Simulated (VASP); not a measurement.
# SnO (P4/nmm) in VASP: a series of runs

SnO is run at these levels: PBEsol; tasks: single point.

Program: VASP 6.6.1. These are calculated values, not measurements. Logs are shortened: lines on timing, memory, paths and dates and some standing lists are left out, and cuts for length are marked.

## 1. The cell of the first run

It takes space group P4/nmm (No. 129, tetragonal). The conventional cell has a = 3.872 Å, b = 3.872 Å, c = 5.136 Å, α = 90.00°, β = 90.00°, γ = 90.00°. Sn (site symmetry 4mm) has 4 O at 2.30 Å within 3.0 Å. O (site symmetry -4m2) has 4 Sn at 2.30 Å and 4 O at 2.74 Å within 3.0 Å.

## 2. Single point, PBEsol (19.25 Å³/atom)

INCAR

```
SYSTEM = SnO
PREC     = Accurate       ! precision mode
ENCUT    = 520            ! plane-wave cutoff, eV
EDIFF    = 1E-6           ! SCF threshold, eV
ISMEAR   = 0              ! smearing method
SIGMA    = 0.15           ! smearing width, eV
LREAL    = .False.        ! projectors in reciprocal space
LASPH    = .True.         ! aspherical terms in the spheres
NELM     = 80             ! most SCF steps
ALGO     = Fast           ! electronic algorithm
ISIF     = 2              ! what is computed and relaxed
LWAVE    = .False.        ! write WAVECAR
LCHARG   = .False.        ! write CHGCAR
GGA      = PS             ! functional
NBANDS   = 28             ! bands
```

KPOINTS

```
regular mesh
0
Gamma
  12 12 10
  0 0 0
```

POSCAR

```
SnO
1.0
    3.8720669987      0.0000000000      0.0000000000
    0.0000000000      3.8720669987      0.0000000000
    0.0000000000      0.0000000000      5.1362968738
Sn O
2 2
Direct
    0.0000000000      0.5000000000      0.2425296443
    0.5000000000      0.0000000000      0.7574703557
    0.0000000000      0.0000000000      0.0000000000
    0.5000000000      0.5000000000      0.0000000000
```

Potentials or basis: VASP PAW PBE potentials, release 64 (Sn_d, O).

Started as:

```console
> cat potpaw_PBE.64/Sn_d/POTCAR potpaw_PBE.64/O/POTCAR > POTCAR
> mpirun -np 1 vasp_std > vasp.out
```

OUTCAR:

```text
SYSTEM = SnO
   PREC = Accurate
   ENCUT = 520
   EDIFF = 1E-6
   ISMEAR = 0
   LREAL = .False.
   LASPH = .True.
   NELM = 80
   ISIF = 2
   GGA = PS

 ion  position               nearest neighbor table
   1  0.000  0.500  0.243-   3 2.30   4 2.30   3 2.30   4 2.30   2 3.70   2 3.70   2 3.70   2 3.70

   2  0.500  0.000  0.757-   3 2.30   4 2.30   4 2.30   3 2.30   1 3.70   1 3.70   1 3.70   1 3.70

   3  0.000  0.000  0.000-   1 2.30   2 2.30   1 2.30   2 2.30
   4  0.500  0.500  0.000-   1 2.30   2 2.30   2 2.30   1 2.30

  LATTYP: Found a simple tetragonal cell.
 ALAT       =     3.8720669987
 C/A-ratio  =     1.3265000000

  Lattice vectors:

 A1 = (   3.8720669987,   0.0000000000,   0.0000000000)
 A2 = (   0.0000000000,   3.8720669987,   0.0000000000)
 A3 = (   0.0000000000,   0.0000000000,   5.1362968738)

Analysis of symmetry for initial positions (statically):
=====================================================================
 Subroutine PRICEL returns:
 Original cell was already a primitive cell.

 Routine SETGRP: Setting up the symmetry group for a
 simple tetragonal supercell.

 Subroutine GETGRP returns: Found 16 space group operations
 (whereof  8 operations were pure point group operations)
 out of a pool of 16 trial point group operations.

The static configuration has the point symmetry D_2d.
 The point group associated with its full space group is D_4h.

Analysis of symmetry for dynamics (positions and initial velocities):
=====================================================================
 Subroutine PRICEL returns:
 Original cell was already a primitive cell.

 Routine SETGRP: Setting up the symmetry group for a
 simple tetragonal supercell.

 Subroutine GETGRP returns: Found 16 space group operations
 (whereof  8 operations were pure point group operations)
 out of a pool of 16 trial point group operations.

The dynamic configuration has the point symmetry D_2d.
 The point group associated with its full space group is D_4h.

 Subroutine INISYM returns: Found 16 space group operations
 (whereof  8 operations are pure point group operations),
 and found     1 'primitive' translations

----------------------------------------------------------------------------------------

                                     Primitive cell

  volume of cell :      77.0080

  direct lattice vectors                    reciprocal lattice vectors
     3.872066999  0.000000000  0.000000000     0.258259994  0.000000000  0.000000000
     0.000000000  3.872066999  0.000000000     0.000000000  0.258259994  0.000000000
     0.000000000  0.000000000  5.136296874     0.000000000  0.000000000  0.194692796

  length of vectors
     3.872066999  3.872066999  5.136296874     0.258259994  0.258259994  0.194692796

  position of ions in fractional coordinates (direct lattice)
     0.000000000  0.500000000  0.242529644
     0.500000000  0.000000000  0.757470356
     0.000000000  0.000000000  0.000000000
     0.500000000  0.500000000  0.000000000

  ion indices of the primitive-cell ions
   primitive index   ion index
                 1           1
                 2           2
                 3           3
                 4           4

----------------------------------------------------------------------------------------

 KPOINTS: regular mesh

Automatic generation of k-mesh.
 Grid dimensions read from file:
 generate k-points for:   12   12   10

 Generating k-lattice:

  Cartesian coordinates                     Fractional coordinates (reciprocal lattice)
     0.021521666  0.000000000  0.000000000     0.083333333  0.000000000  0.000000000
     0.000000000  0.021521666  0.000000000     0.000000000  0.083333333  0.000000000
     0.000000000  0.000000000  0.019469280     0.000000000  0.000000000  0.100000000

  Length of vectors
     0.021521666  0.021521666  0.019469280

  Shift w.r.t. Gamma in fractional coordinates (k-lattice)
     0.000000000  0.000000000  0.000000000

 Subroutine IBZKPT returns following result:
 ===========================================

 Found    168 irreducible k-points:

 Following reciprocal coordinates:
            Coordinates               Weight
  0.000000  0.000000  0.000000      1.000000
  0.083333  0.000000  0.000000      4.000000
  0.166667  0.000000  0.000000      4.000000
  0.250000  0.000000  0.000000      4.000000
  0.333333  0.000000  0.000000      4.000000
  0.416667  0.000000  0.000000      4.000000
[... 16 lines left out ...]
  0.333333  0.333333  0.000000      4.000000
  0.416667  0.333333  0.000000      8.000000
 [... further k-points ...]
   k-points           NKPTS =    168   k-points in BZ     NKDIM =    168   number of bands    NBANDS=     28
   number of dos      NEDOS =    301   number of ions     NIONS =      4
   total plane-waves  NPLWV =  36000
   dimension x,y,z NGX =    30 NGY =   30 NGZ =   40
   dimension x,y,z NGXF=    60 NGYF=   60 NGZF=   80
   ions per type =               2   2
   NGX,Y,Z   is equivalent  to a cutoff of  12.88, 12.88, 12.95 a.u.
   NGXF,Y,Z  is equivalent  to a cutoff of  25.76, 25.76, 25.89 a.u.
 SYSTEM =  SnO
   PREC   = accura    normal or accurate (medium, high low for compatibility)
   ISTART =      0    job   : 0-new  1-cont  2-samecut
   ICHARG =      2    charge: 1-file 2-atom 10-const
   ISPIN  =      1    spin polarized calculation?
   LNONCOLLINEAR =      F non collinear calculations
   LSORBIT =      F    spin-orbit coupling
   LASPH  =      T    aspherical Exc in radial PAW
   ENCUT  =  520.0 eV  38.22 Ry    6.18 a.u.   7.20  7.20  9.55*2*pi/ulx,y,z
   NELM   =     80;   NELMIN=  2; NELMDL= -5     # of ELM steps
   EDIFF  = 0.1E-05   stopping-criterion for ELM
   LREAL  =      F    real-space projection
   EDIFFG = 0.1E-04   stopping-criterion for IOM
   NSW    =      0    number of steps for IOM
   IBRION =     -1    ionic relax: 0-MD 1-quasi-New 2-CG
   NFREE  =      0    steps in history (QN), initial steepest desc. (CG)
   ISIF   =      2    stress and relaxation
   ISYM   =      2    0-nonsym 1-usesym 2-fastsym
   POTIM  = 0.5000    time-step for ionic-motion
   TEBEG  =    0.0;   TEEND  =   0.0 temperature during run
   PSTRESS=    0.0 pullay stress
   NELECT =      40.0000    total number of electrons
   NUPDOWN=      -1.0000    fix difference up-down
   EMIN   =  10.00;   EMAX   =-10.00  energy-range for DOS
   EFERMI =   0.00;   METHOD = LEGACY
   ISMEAR =     0;   SIGMA  =   0.15  broadening in eV -4-tet -1-fermi 0-gaus
   EFERMI_NEDOS =   21; number of points for ismear=-14 and -15
   IALGO  =     68    algorithm
   IMIX   =      4    mixing-type and parameters
     AMIX     =   0.40;   BMIX     =  1.00
     AMIX_MAG =   1.60;   BMIX_MAG =  1.00
  volume/ion in A,a.u.               =      19.25       129.92
  Fermi-wavevector in a.u.,A,eV,Ry     =   1.315981  2.486843 23.562643  1.731805
  Thomas-Fermi vector in A             =   2.446125
   LORBIT       =      0    0 simple, 1 ext, 2 COOP (PROOUT), +10 PAW based schemes
   GGA     = PS    functional components
   LHFCALC =     F    Hartree Fock is set to
   AEXX    =    0.0000 exact exchange contribution
   IVDW    =     0    specifies the selected vdW correction
   LEPSILON=     F    determine dielectric tensor
   LRPA    =     F    only Hartree local field effects (RPA)
 non-spin polarized calculation
 RMM-DIIS sequential band-by-band and
 Gauss-broadening in eV      SIGMA  =   0.15
  energy-cutoff  :      520.00
  volume of cell :       77.01
 maximum number of plane-waves:      2106
 NGX is ok and might be reduce to    30

 number of electron      39.9999999 magnetization

 Free energy of the ion-electron system (eV)
  ---------------------------------------------------
  ext. energy  EPLUGINS =         0.00000000
  ---------------------------------------------------
  free energy    TOTEN  =       -23.97967869 eV

  energy without entropy =      -23.97891922  energy(sigma->0) =      -23.97929896

 E-fermi :   5.8664     XC(G=0): -10.0210

 val. band max:        5.8446218940   @ k =   0.5000   0.5000   0.0000
 cond. band min:       5.9821955048   @ k =   0.5000   0.5000   0.1000
 fundamental gap:      0.1375736108
 Fermi energy:         5.8664342017

 k-point     1 :       0.0000    0.0000    0.0000
  band No.  band energies     occupation
      1     -15.7707      2.00000
      2     -15.5280      2.00000
      3     -15.5016      2.00000
      4     -15.5016      2.00000
      5     -15.4940      2.00000
      6     -15.4635      2.00000
[... 20 lines left out ...]
     27      12.2524      0.00000
     28      12.8169      0.00000

 k-point     2 :       0.0833    0.0000    0.0000
  band No.  band energies     occupation
      1     -15.7674      2.00000
      2     -15.5264      2.00000
      3     -15.5016      2.00000
      4     -15.5004      2.00000
      5     -15.4944      2.00000
      6     -15.4617      2.00000
[... 20 lines left out ...]
     27      12.4065      0.00000
     28      13.3526      0.00000

 k-point     3 :       0.1667    0.0000    0.0000
  band No.  band energies     occupation
      1     -15.7580      2.00000
      2     -15.5247      2.00000
      3     -15.5014      2.00000
      4     -15.4973      2.00000
      5     -15.4953      2.00000
      6     -15.4643      2.00000
[... 20 lines left out ...]
     27      12.5646      0.00000
     28      14.5642      0.00000

 k-point     4 :       0.2500    0.0000    0.0000
  band No.  band energies     occupation
      1     -15.7435      2.00000
      2     -15.5411      2.00000
      3     -15.5001      2.00000
      4     -15.4963      2.00000
      5     -15.4933      2.00000
      6     -15.4886      2.00000
[... 578 lines left out ...]
     27      13.2803      0.00000
     28      13.2803      0.00000

 k-point    23 :       0.3333    0.3333    0.0000
  band No.  band energies     occupation
      1     -15.7252      2.00000
      2     -15.6658      2.00000
      3     -15.5050      2.00000
      4     -15.5000      2.00000
      5     -15.4953      2.00000
      6     -15.4857      2.00000
[... 20 lines left out ...]
     27      12.8285      0.00000
     28      13.5155      0.00000

 k-point    24 :       0.4167    0.3333    0.0000
  band No.  band energies     occupation
      1     -15.7216      2.00000
      2     -15.6923      2.00000
      3     -15.5068      2.00000
      4     -15.5042      2.00000
      5     -15.4872      2.00000
      6     -15.4812      2.00000
[... 20 lines left out ...]
     27      13.0165      0.00000
     28      13.4089      0.00000

 [... further k-points ...]

------------------------ aborting loop because EDIFF is reached ----------------------------------------

  FORCE on cell =-STRESS in cart. coord.  units (eV):
  Direction    XX          YY          ZZ          XY          YZ          ZX
  --------------------------------------------------------------------------------------
  -------------------------------------------------------------------------------------
  Total       -3.3717811     -3.3717811     -4.7385204      0.0000000      0.0000000      0.0000000
  in kB      -70.1510393    -70.1510393    -98.5865108      0.0000000      0.0000000      0.0000000
  external PRESSURE =     -79.6295298 kB  Pullay stress =       0.0000000 kB

 VOLUME and BASIS-vectors are now :
 -----------------------------------------------------------------------------
  energy-cutoff  :      520.00
  volume of cell :       77.01
      direct lattice vectors                 reciprocal lattice vectors
     3.872066999  0.000000000  0.000000000     0.258259994  0.000000000  0.000000000
     0.000000000  3.872066999  0.000000000     0.000000000  0.258259994  0.000000000
     0.000000000  0.000000000  5.136296874     0.000000000  0.000000000  0.194692796

 POSITION                                       TOTAL-FORCE (eV/Angst)
 -----------------------------------------------------------------------------------
      0.00000      1.93603      1.24570         0.000000     -0.000000     -1.631964
      1.93603      0.00000      3.89059        -0.000000      0.000000      1.631964
      0.00000      0.00000      0.00000         0.000000     -0.000000      0.000000
      1.93603      1.93603      0.00000         0.000000      0.000000      0.000000
 -----------------------------------------------------------------------------------
    total drift:                                0.000000      0.000000      0.000000

  FREE ENERGIE OF THE ION-ELECTRON SYSTEM (eV)
  ---------------------------------------------------
  free  energy   TOTEN  =       -23.9796786928 eV

  energy  without entropy=      -23.9789192203  energy(sigma->0) =      -23.97929896
```

Wall time 7.1 min (1 thread of Oxide Virtual Turin-like, shared host); peak memory 0.36 GiB.

Results:

| Quantity | Value |
| --- | --- |
| Free energy | -23.9797 eV |
| Pressure | -8.0 GPa |
| Largest force | 1.632 eV/Å |
| Band gap on the k mesh | 0.06 eV (least direct gap 1.86 eV) |

Forces on the atoms (eV/Å):
```
Sn   0.000  0.000 -1.632
Sn   0.000  0.000  1.632
O    0.000  0.000  0.000
O    0.000  0.000  0.000
```

Caveat: the cell stands under tension; the smearing spreads over this small gap; semilocal functionals underestimate gaps, and a narrow one can read as zero; the PAW data sets were made with another functional, which shifts forces and pressure a little; spin-orbit coupling is left out, which moves the levels of the heavy elements. A k mesh can miss the band edges.

## 3. Single point, PBEsol (15.13 Å³/atom)

This run uses another cell than the first one, of 15.13 Å³/atom.

INCAR

```
PREC = Accurate
ENCUT = 520
EDIFF = 1E-6
ISMEAR = 0
SIGMA = 0.15
LREAL = F
LASPH = T
NELM = 100
ALGO = Fast
ISIF = 2
LWAVE = F
LCHARG = F
GGA = PS
NBANDS = 28
```

KPOINTS

```
Automatic mesh
0
Gamma
  12 12 10
```

POSCAR

```
SnO
1.0
    3.5013834051      0.0000000000      0.0000000000
    0.0000000000      3.5013834051      0.0000000000
    0.0000000000      0.0000000000      4.9351999095
Sn O
2 2
Direct
    0.0000000000      0.5000000000      0.2425296443
    0.5000000000      0.0000000000      0.7574703557
    0.0000000000      0.0000000000      0.0000000000
    0.5000000000      0.5000000000      0.0000000000
```

Potentials or basis: VASP PAW PBE potentials, release 64 (Sn_d, O).

Started as:

```console
> cat potpaw_PBE.64/Sn_d/POTCAR potpaw_PBE.64/O/POTCAR > POTCAR
> mpirun -np 1 vasp_std > vasp.out
```

Run time: 4.2 min. Hardware: 1 thread of Oxide Virtual Turin-like, shared host; peak memory 0.31 GiB.

It converged, with:

```yaml
Free_energy: -23.5270 eV
Pressure: 19.5 GPa
Largest_force: 1.620 eV/Å
Band_gap_on_the_k_mesh: zero (bands 20 and 21 overlap by 1.12 eV)
```

Forces on the atoms (eV/Å):
```
Sn   0.000  0.000  1.620
Sn   0.000  0.000 -1.620
O    0.000  0.000  0.000
O    0.000  0.000  0.000
```

Stress tensor (GPa, compression positive):
```
24.73  0.00  0.00
 0.00 24.73  0.00
 0.00  0.00  9.09
```

Levels at points of the mesh, in eV from the Fermi level:
| k point | band 17 | band 18 | band 19 | band 20 | band 21 | band 22 | band 23 | band 24 |
| --- | --- | --- | --- | --- | --- | --- | --- | --- |
| (0.00, 0.00, 0.00) | -4.51 | -3.61 | -3.61 | 0.44 | 2.99 | 3.82 | 4.90 | 4.90 |
| (0.50, 0.00, 0.00) | -5.77 | -5.77 | -3.81 | -3.81 | 2.87 | 2.87 | 6.55 | 6.55 |
| (0.50, 0.50, 0.00) | -2.88 | -2.88 | -2.34 | -2.34 | -0.67 | -0.67 | 3.59 | 3.59 |
| (0.00, 0.00, 0.50) | -3.86 | -3.63 | -3.63 | -3.24 | 2.36 | 2.93 | 2.93 | 4.59 |
| (0.50, 0.00, 0.50) | -5.75 | -5.75 | -2.58 | -2.58 | 2.01 | 2.01 | 6.04 | 6.04 |
| (0.50, 0.50, 0.50) | -3.09 | -3.09 | -2.88 | -2.88 | 1.60 | 1.60 | 3.55 | 3.55 |

Caveat: the stress differs along the axes, from 9 to 25 GPa; the PAW data sets were made with another functional, which shifts forces and pressure a little; spin-orbit coupling is left out, which moves the levels of the heavy elements.

The gap in the log of VASP goes by the Fermi energy; the results here count the filled bands.